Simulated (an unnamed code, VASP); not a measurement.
## Cs3Si in VASP and in the unnamed code

```
Cs Si
1.0
     5.87946    0.00000    0.00000
     0.00000    5.87946    0.00000
     0.00000    0.00000    5.87946
Cs Si
3 1
Direct
  0.00000 0.50000 0.50000
  0.50000 0.00000 0.50000
  0.50000 0.50000 0.00000
  0.00000 0.00000 0.00000
```

Alike in both runs: functional PBE; k mesh 4 × 4 × 4; occupations gaussian, width 0.1 eV; no spin polarisation.

The unnamed code relaxed the structure, and its values are those at the end. VASP's run is a single point on that final structure, the one shown.

|  | VASP | unnamed code |
| --- | --- | --- |
| version | VASP 6.6.1 | unnamed code |
| potentials or method | VASP PAW PBE potentials, release 64 (Cs_sv, Si) | scalar-relativistic, plane waves, PAW |
| plane-wave cutoff (eV) | 520 | 420 |
| valence electrons in the cell | 31 | 31 |

The unnamed code gave:

| Item | Value |
| --- | --- |
| gap on the k mesh at the Fermi level (eV) | none |
| pressure (GPa) | 0.2 |

Q: What did VASP give for the same quantities?

A: gap on the k mesh at the Fermi level (eV): none; pressure (GPa): 0.3.

A gap of «none» marks a metal or a gap that the smearing closes.

Spin-orbit coupling is off throughout.

Time and hardware:

|  | VASP | unnamed code |
| --- | --- | --- |
| wall time | not given | 14 s |
| run on | 1 core | 1 thread |
| processor | Intel Xeon 6975P-C (Granite Rapids) | Arm Neoverse V1 |
| launch command | `mpirun -np 1 vasp_std > vasp.out` | `dft run input.yaml --threads 1 --pin off --max-ram 2560MiB --backend cpu --events-out ev --progress --plain --runs-dir out` |

Each run was timed once on a shared host, so it is rough. The unnamed code's time covers its whole relaxation, of 5 steps. The unnamed code was a development build.
